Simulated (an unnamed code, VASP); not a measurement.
Given: the input of a run of the unnamed code on GaF.

The input input.yaml:

```yaml
crystal:
  lattice:
    - [2.906779201, 0.0, 0.0]
    - [0.0, 2.906779201, 0.0]
    - [0.0, 0.0, 3.9420662976]
  atoms:
    - { symbol: Ga, position: [0.0, 0.0, 0.0] }
    - { symbol: F, position: [0.5, 0.5, 0.5] }
kpoints:
  mp_grid: { grid: [9, 9, 7] }
scf:
  occupations: { method: fermi_dirac, width: 0.05 }
hamiltonian:
  xc: pbe
  pseudopotentials: { kind: all_electron, lapw: { basis_error: 0.0005 } }
output:
  forces: true
  stress: true
  eigenvalues: true
```

Potentials or basis: all-electron LAPW, scalar-relativistic.

Launch:

```console
$ dft run input.yaml --threads 1 --pin off --max-ram 3072MiB --backend cpu --events-out ev --progress --plain --runs-dir out
```

Q: Translate it to VASP 6.6.1. Potentials there: VASP PAW PBE potentials, release 64 (Ga_d, F).

A: As run (the cutoff follows the program's own potentials):

Contents of INCAR:

```
PREC     = Accurate       # precision mode
ENCUT    = 600            # plane-wave cutoff, eV
EDIFF    = 1E-6           # SCF threshold, eV
ISMEAR   = -1             # smearing method
SIGMA    = 0.05           # smearing width, eV
LREAL    = False          # projectors in reciprocal space
LASPH    = True           # aspherical terms in the spheres
NELM     = 120            # most SCF steps
ALGO     = Normal         # electronic algorithm
ISIF     = 2              # what is computed and relaxed
LWAVE    = False          # write WAVECAR
LCHARG   = False          # write CHGCAR
GGA      = PE             # functional
NBANDS   = 17             # bands
GGA_COMPAT= False
```

KPOINTS

```
regular mesh
0
Gamma
  9 9 7
```

POSCAR

```
GaF
1.0
    2.9067792010      0.0000000000      0.0000000000
    0.0000000000      2.9067792010      0.0000000000
    0.0000000000      0.0000000000      3.9420662976
Ga F
1 1
Direct
    0.0000000000      0.0000000000      0.0000000000
    0.5000000000      0.5000000000      0.5000000000
```

Potentials or basis: VASP PAW PBE potentials, release 64 (Ga_d, F).

The run is started by

```bash
$ cat potpaw_PBE.64/Ga_d/POTCAR potpaw_PBE.64/F/POTCAR > POTCAR
$ mpirun -np 1 vasp_std > vasp.out
```

Both were run:

|  | VASP | unnamed code | unnamed code less VASP |
| --- | --- | --- | --- |
| gap on the k mesh at the Fermi level (eV) | 0.39 | 0.39 | -0.001 |
| least direct gap on the mesh (eV) | 1.55 | 1.55 | +0.001 |
| pressure (GPa) | -4.5 | -4.3 | +0.22 |
| traceless stress, the component that is largest in VASP (GPa) | -10.28 | -10.26 | +0.019 |

The unnamed code ran all-electron here, and VASP with PAW potentials.

Run times:

- unnamed code: 25 s of wall time on 1 thread of an Intel Xeon at 2.5 GHz (Skylake/Cascade Lake), started by `dft run input.yaml --threads 1 --pin off --max-ram 3072MiB --backend cpu --events-out ev --progress --plain --runs-dir out`.

Each time is that of a single run on a host shared with other jobs, which can slow it. A time includes anything else that the run computed. The unnamed code was a development build. These times show the scale of the cost.
